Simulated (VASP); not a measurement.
# TlCl (Pm-3m) in VASP: notebook, part 2 of 2

VASP 6.6.1.

### 3 Single point, PBE+D3(BJ) (27.36 Å³/atom)

This run uses another cell than the first one, of 27.36 Å³/atom.

File INCAR:

```
ALGO = Normal
EDIFF = 1E-6
ENCUT = 500
GGA = PE
GGA_COMPAT = F
ISIF = 2
ISMEAR = 0
IVDW = 12
LASPH = T
LCHARG = F
LREAL = F
LWAVE = F
NBANDS = 17
NELM = 120
PREC = Accurate
SIGMA = 0.02
```

File KPOINTS:

```
k-points
0
Gamma
  8 8 8
```

File POSCAR:

```
TlCl
1.0
    3.7964357723      0.0000000000      0.0000000000
    0.0000000000      3.7964357723      0.0000000000
    0.0000000000      0.0000000000      3.7964357723
Tl Cl
1 1
Direct
    0.0000000000      0.0000000000      0.0000000000
    0.5000000000      0.5000000000      0.5000000000
```

Potentials or basis: VASP PAW PBE potentials, release 64 (Tl_d, Cl).

The run is started by

```bash
cat potpaw_PBE.64/Tl_d/POTCAR potpaw_PBE.64/Cl/POTCAR > POTCAR
mpirun -np 1 vasp_std > vasp.out
```

OUTCAR:

```text
EDIFF = 1E-6
   ENCUT = 500
   GGA = PE
   ISIF = 2
   ISMEAR = 0
   IVDW = 12
   LASPH = T
   LREAL = F
   NELM = 120
   PREC = Accurate
 IVDW          = 12

 ion  position               nearest neighbor table
   1  0.000  0.000  0.000-   2 3.29   2 3.29   2 3.29   2 3.29   2 3.29   2 3.29   2 3.29   2 3.29

   2  0.500  0.500  0.500-   1 3.29   1 3.29   1 3.29   1 3.29   1 3.29   1 3.29   1 3.29   1 3.29

  LATTYP: Found a simple cubic cell.
 ALAT       =     3.7964357723

  Lattice vectors:

 A1 = (   3.7964357723,   0.0000000000,   0.0000000000)
 A2 = (   0.0000000000,   3.7964357723,   0.0000000000)
 A3 = (   0.0000000000,   0.0000000000,   3.7964357723)

Analysis of symmetry for initial positions (statically):
=====================================================================
 Subroutine PRICEL returns:
 Original cell was already a primitive cell.

 Routine SETGRP: Setting up the symmetry group for a
 simple cubic supercell.

 Subroutine GETGRP returns: Found 48 space group operations
 (whereof 48 operations were pure point group operations)
 out of a pool of 48 trial point group operations.

The static configuration has the point symmetry O_h .

Analysis of symmetry for dynamics (positions and initial velocities):
=====================================================================
 Subroutine PRICEL returns:
 Original cell was already a primitive cell.

 Routine SETGRP: Setting up the symmetry group for a
 simple cubic supercell.

 Subroutine GETGRP returns: Found 48 space group operations
 (whereof 48 operations were pure point group operations)
 out of a pool of 48 trial point group operations.

The dynamic configuration has the point symmetry O_h .

 Subroutine INISYM returns: Found 48 space group operations
 (whereof 48 operations are pure point group operations),
 and found     1 'primitive' translations

[... 111 lines left out ...]
   IALGO  =     38    algorithm
   IMIX   =      4    mixing-type and parameters
     AMIX     =   0.40;   BMIX     =  1.00
     AMIX_MAG =   1.60;   BMIX_MAG =  1.00
  volume/ion in A,a.u.               =      27.36       184.63
  Fermi-wavevector in a.u.,A,eV,Ry     =   1.170511  2.211945 18.641283  1.370096
  Thomas-Fermi vector in A             =   2.306968
   LORBIT       =      0    0 simple, 1 ext, 2 COOP (PROOUT), +10 PAW based schemes
   GGA     = PE    functional components
   LHFCALC =     F    Hartree Fock is set to
   AEXX    =    0.0000 exact exchange contribution
   IVDW    =    12    specifies the selected vdW correction
   LEPSILON=     F    determine dielectric tensor
   LRPA    =     F    only Hartree local field effects (RPA)
 non-spin polarized calculation
 Gauss-broadening in eV      SIGMA  =   0.02
  energy-cutoff  :      500.00
  volume of cell :       54.72
 maximum number of plane-waves:      1406
 NGX is ok and might be reduce to    28

 number of electron      20.0000001 magnetization

 Free energy of the ion-electron system (eV)
  ---------------------------------------------------
  ext. energy  EPLUGINS =         0.00000000
  ---------------------------------------------------
  free energy    TOTEN  =        -5.98680827 eV

  energy without entropy =       -5.98680827  energy(sigma->0) =       -5.98680827

 E-fermi :   3.1531     XC(G=0):  -9.2834

 val. band max:        3.0590320793   @ k =   0.5000   0.0000   0.0000
 cond. band min:       5.0644291530   @ k =   0.5000   0.0000   0.0000
 fundamental gap:      2.0053970736
 Fermi energy:         3.1531299400

 k-point     1 :       0.0000    0.0000    0.0000
  band No.  band energies     occupation
      1     -10.9155      2.00000
      2      -6.9468      2.00000
      3      -6.9468      2.00000
      4      -6.6802      2.00000
      5      -6.6802      2.00000
      6      -6.6802      2.00000
[... 457 lines left out ...]
      4      -6.7543      2.00000
      5      -6.7204      2.00000
      6      -6.6335      2.00000
[... 9 lines left out ...]
     16      14.7103      0.00000
     17      17.0722      0.00000

 [... further k-points ...]

------------------------ aborting loop because EDIFF is reached ----------------------------------------

 Edisp (eV)   -0.52267

 E8    (eV) :    -0.2385

  FORCE on cell =-STRESS in cart. coord.  units (eV):
  Direction    XX          YY          ZZ          XY          YZ          ZX
  --------------------------------------------------------------------------------------
  -------------------------------------------------------------------------------------
  Total       0.23636     0.23636     0.23636     0.00000     0.00000     0.00000
  in kB       6.92095     6.92095     6.92095     0.00000     0.00000     0.00000
  external pressure =        6.92 kB  Pullay stress =        0.00 kB

 VOLUME and BASIS-vectors are now :
 -----------------------------------------------------------------------------
  energy-cutoff  :      500.00
  volume of cell :       54.72
      direct lattice vectors                 reciprocal lattice vectors
     3.796435772  0.000000000  0.000000000     0.263404957  0.000000000  0.000000000
     0.000000000  3.796435772  0.000000000     0.000000000  0.263404957  0.000000000
     0.000000000  0.000000000  3.796435772     0.000000000  0.000000000  0.263404957

 POSITION                                       TOTAL-FORCE (eV/Angst)
 -----------------------------------------------------------------------------------
      0.00000      0.00000      0.00000         0.000000      0.000000      0.000000
      1.89822      1.89822      1.89822         0.000000      0.000000      0.000000
 -----------------------------------------------------------------------------------
    total drift:                               -0.000000      0.000000      0.000000

  FREE ENERGIE OF THE ION-ELECTRON SYSTEM (eV)
  ---------------------------------------------------
  free  energy   TOTEN  =        -6.5094750867 eV

  energy  without entropy=       -6.5094750867  energy(sigma->0) =       -6.50947509
```

OSZICAR:

```text
N       E                     dE             d eps       ncg     rms          rms(c)
DAV:   1     0.994729704850E+02    0.99473E+02   -0.99688E+03  1238   0.102E+03
DAV:   2    -0.277849229379E+01   -0.10225E+03   -0.98869E+02  1510   0.232E+02
DAV:   3    -0.634463140004E+01   -0.35661E+01   -0.35574E+01  1348   0.387E+01
DAV:   4    -0.637173234804E+01   -0.27101E-01   -0.27097E-01  1612   0.391E+00
DAV:   5    -0.637210172416E+01   -0.36938E-03   -0.36937E-03  1439   0.433E-01    0.340E+00
DAV:   6    -0.601242422535E+01    0.35968E+00   -0.63102E-01  1351   0.421E+00    0.217E+00
DAV:   7    -0.598785682522E+01    0.24567E-01   -0.12515E-01  1400   0.168E+00    0.132E+00
DAV:   8    -0.598721667640E+01    0.64015E-03   -0.20313E-02  1358   0.954E-01    0.295E-01
DAV:   9    -0.598665242176E+01    0.56425E-03   -0.17160E-03  1437   0.223E-01    0.120E-01
DAV:  10    -0.598681834654E+01   -0.16592E-03   -0.55711E-04  1270   0.119E-01    0.522E-02
DAV:  11    -0.598680813581E+01    0.10211E-04   -0.38371E-05  1518   0.395E-02    0.141E-02
DAV:  12    -0.598680826519E+01   -0.12938E-06   -0.26860E-06  1284   0.106E-02
   1 F= -.65094751E+01 E0= -.65094751E+01  d E =-.160974E-13
```

stdout:

```text
POSCAR found type information on POSCAR TlCl
 POSCAR found :  2 types and       2 ions
 scaLAPACK will be used
 LDA part: xc-table for (Slater+PW92), standard interpolation
 POSCAR, INCAR and KPOINTS ok, starting setup
 FFT: planning ... GRIDC
 FFT: planning ... GRID_SOFT
 FFT: planning ... GRID
 WAVECAR not read
 entering main loop
```

It took 13 s on 1 thread of Intel Xeon Platinum 8488C (Sapphire Rapids), shared host; peak memory 0.17 GiB.

What came out:

| Item | Value |
| --- | --- |
| Free energy | -6.5095 eV |
| Pressure | 0.7 GPa |
| Band gap on the k mesh | 2.01 eV |
| Dispersion energy per atom | -0.261 eV |

Caveat: spin-orbit coupling is left out, which moves the levels of the heavy elements. A k mesh can miss the band edges.

### 4 Single point, PBE+D3(BJ)

This run uses another cell than the first one, of 28.18 Å³/atom.

File INCAR:

```
SYSTEM = TlCl
PREC = Accurate
ENCUT = 500
EDIFF = 1E-6
ISMEAR = 0
SIGMA = 0.02
LREAL = .False.
LASPH = .True.
NELM = 120
ALGO = Normal
ISIF = 2
LWAVE = .False.
LCHARG = .False.
GGA = PE
IVDW = 12
NBANDS = 17
GGA_COMPAT = .False.
```

File KPOINTS:

```
Automatic mesh
0
Gamma
  8 8 8
  0 0 0
```

File POSCAR:

```
TlCl
1.0
    3.8340000000      0.0000000000      0.0000000000
    0.0000000000      3.8340000000      0.0000000000
    0.0000000000      0.0000000000      3.8340000000
Tl Cl
1 1
Direct
    0.0000000000      0.0000000000      0.0000000000
    0.5000000000      0.5000000000      0.5000000000
```

Potentials or basis: VASP PAW PBE potentials, release 64 (Tl_d, Cl).

The run is started by

```bash
cat potpaw_PBE.64/Tl_d/POTCAR potpaw_PBE.64/Cl/POTCAR > POTCAR
mpirun -np 1 vasp_std > vasp.out
```

OUTCAR:

```text
SYSTEM = TlCl
   PREC = Accurate
   ENCUT = 500
   EDIFF = 1E-6
   ISMEAR = 0
   LREAL = .False.
   LASPH = .True.
   NELM = 120
   ISIF = 2
   GGA = PE
   IVDW = 12
 IVDW          = 12

 ion  position               nearest neighbor table
   1  0.000  0.000  0.000-   2 3.32   2 3.32   2 3.32   2 3.32   2 3.32   2 3.32   2 3.32   2 3.32

   2  0.500  0.500  0.500-   1 3.32   1 3.32   1 3.32   1 3.32   1 3.32   1 3.32   1 3.32   1 3.32

  LATTYP: Found a simple cubic cell.
 ALAT       =     3.8340000000

  Lattice vectors:

 A1 = (   3.8340000000,   0.0000000000,   0.0000000000)
 A2 = (   0.0000000000,   3.8340000000,   0.0000000000)
 A3 = (   0.0000000000,   0.0000000000,   3.8340000000)

Analysis of symmetry for initial positions (statically):
=====================================================================
 Subroutine PRICEL returns:
 Original cell was already a primitive cell.

 Routine SETGRP: Setting up the symmetry group for a
 simple cubic supercell.

 Subroutine GETGRP returns: Found 48 space group operations
 (whereof 48 operations were pure point group operations)
 out of a pool of 48 trial point group operations.

The static configuration has the point symmetry O_h .

Analysis of symmetry for dynamics (positions and initial velocities):
=====================================================================
 Subroutine PRICEL returns:
 Original cell was already a primitive cell.

 Routine SETGRP: Setting up the symmetry group for a
 simple cubic supercell.

 Subroutine GETGRP returns: Found 48 space group operations
 (whereof 48 operations were pure point group operations)
 out of a pool of 48 trial point group operations.

The dynamic configuration has the point symmetry O_h .

 Subroutine INISYM returns: Found 48 space group operations
 (whereof 48 operations are pure point group operations),
 and found     1 'primitive' translations

----------------------------------------------------------------------------------------
[... 113 lines left out ...]
     AMIX_MAG =   1.60;   BMIX_MAG =  1.00
  volume/ion in A,a.u.               =      28.18       190.16
  Fermi-wavevector in a.u.,A,eV,Ry     =   1.159043  2.190273 18.277790  1.343380
  Thomas-Fermi vector in A             =   2.295639
   LORBIT       =      0    0 simple, 1 ext, 2 COOP (PROOUT), +10 PAW based schemes
   GGA     = PE    functional components
   LHFCALC =     F    Hartree Fock is set to
   AEXX    =    0.0000 exact exchange contribution
   IVDW    =    12    specifies the selected vdW correction
   LEPSILON=     F    determine dielectric tensor
   LRPA    =     F    only Hartree local field effects (RPA)
 non-spin polarized calculation
 Gauss-broadening in eV      SIGMA  =   0.02
  energy-cutoff  :      500.00
  volume of cell :       56.36
 maximum number of plane-waves:      1472
 NGX is ok and might be reduce to    28

 number of electron      19.9999993 magnetization

 Free energy of the ion-electron system (eV)
  ---------------------------------------------------
  ext. energy  EPLUGINS =         0.00000000
  ---------------------------------------------------
  free energy    TOTEN  =        -6.00440786 eV

  energy without entropy =       -6.00440786  energy(sigma->0) =       -6.00440786

 E-fermi :   2.8862     XC(G=0):  -9.1385

 val. band max:        2.7172795477   @ k =   0.5000   0.0000   0.0000
 cond. band min:       4.7994424596   @ k =   0.5000   0.0000   0.0000
 fundamental gap:      2.0821629119
 Fermi energy:         2.8861566384

 k-point     1 :       0.0000    0.0000    0.0000
  band No.  band energies     occupation
      1     -11.0649      2.00000
      2      -7.2194      2.00000
      3      -7.2194      2.00000
      4      -6.9744      2.00000
      5      -6.9744      2.00000
      6      -6.9744      2.00000
[... 457 lines left out ...]
      4      -7.0411      2.00000
      5      -7.0128      2.00000
      6      -6.9328      2.00000
[... 9 lines left out ...]
     16      14.3433      0.00000
     17      16.5497      0.00000

 [... further k-points ...]

------------------------ aborting loop because EDIFF is reached ----------------------------------------

 Edisp (eV)   -0.51019

 E8    (eV) :    -0.2332

  FORCE on cell =-STRESS in cart. coord.  units (eV):
  Direction    XX          YY          ZZ          XY          YZ          ZX
  --------------------------------------------------------------------------------------
  -------------------------------------------------------------------------------------
  Total       0.13417     0.13417     0.13417     0.00000     0.00000     0.00000
  in kB       3.81423     3.81423     3.81423     0.00000     0.00000     0.00000
  external pressure =        3.81 kB  Pullay stress =        0.00 kB

 VOLUME and BASIS-vectors are now :
 -----------------------------------------------------------------------------
  energy-cutoff  :      500.00
  volume of cell :       56.36
      direct lattice vectors                 reciprocal lattice vectors
     3.834000000  0.000000000  0.000000000     0.260824204  0.000000000  0.000000000
     0.000000000  3.834000000  0.000000000     0.000000000  0.260824204  0.000000000
     0.000000000  0.000000000  3.834000000     0.000000000  0.000000000  0.260824204

 POSITION                                       TOTAL-FORCE (eV/Angst)
 -----------------------------------------------------------------------------------
      0.00000      0.00000      0.00000         0.000000      0.000000      0.000000
      1.91700      1.91700      1.91700         0.000000      0.000000      0.000000
 -----------------------------------------------------------------------------------
    total drift:                               -0.000000      0.000000      0.000000

  FREE ENERGIE OF THE ION-ELECTRON SYSTEM (eV)
  ---------------------------------------------------
  free  energy   TOTEN  =        -6.5145943994 eV

  energy  without entropy=       -6.5145943994  energy(sigma->0) =       -6.51459440
```

stdout:

```text
POSCAR found type information on POSCAR TlCl
 POSCAR found :  2 types and       2 ions
 scaLAPACK will be used
 LDA part: xc-table for (Slater+PW92), standard interpolation
 POSCAR, INCAR and KPOINTS ok, starting setup
 FFT: planning ... GRIDC
 FFT: planning ... GRID_SOFT
 FFT: planning ... GRID
 WAVECAR not read
 entering main loop
```

Run time: 12 s. Hardware: 1 thread of Intel Xeon Platinum 8488C (Sapphire Rapids), shared host; peak memory 0.18 GiB.

Results:

```
Free energy                : -6.5146 eV
Pressure                   : 0.4 GPa
Band gap on the k mesh     : 2.08 eV
Dispersion energy per atom : -0.255 eV
```

Levels at points of the mesh, in eV from the valence-band top:
| k point | band 8 | band 9 | band 10 | band 11 | band 12 | band 13 |
| --- | --- | --- | --- | --- | --- | --- |
| (0.00, 0.00, 0.00) | -1.53 | -1.53 | -1.53 | 7.82 | 7.82 | 7.82 |
| (0.50, 0.00, 0.00) | -1.10 | -1.10 | 0.00 | 2.08 | 6.57 | 6.57 |
| (0.50, 0.50, 0.00) | -2.99 | -2.99 | -1.05 | 4.89 | 4.89 | 8.44 |
| (0.50, 0.50, 0.50) | -2.02 | -2.02 | -2.02 | 2.54 | 2.54 | 2.54 |

Caveat: spin-orbit coupling is left out, which moves the levels of the heavy elements. PBE gaps usually lie below the measured ones, often by a third to a half.

### 5 Summary

| cell | gap on the mesh (eV) | pressure (GPa) |
| --- | --- | --- |
| a = 3.754 Å, 2 atoms | 1.91 | 1.7 |
| a = 3.796 Å, 2 atoms | 2.01 | 0.7 |
| a = 3.834 Å, 2 atoms | 2.08 | 0.4 |

Alike in all rows: task single point; level PBE+D3(BJ); potentials or basis VASP PAW PBE potentials, release 64 (Tl_d, Cl); no spin polarisation; k mesh 8 × 8 × 8; cutoff (eV) 500; smearing gaussian 0.02 eV.

Caveats: spin-orbit coupling is left out, which moves the levels of the heavy elements.

Absolute energies hang on the potentials; compare differences alone.
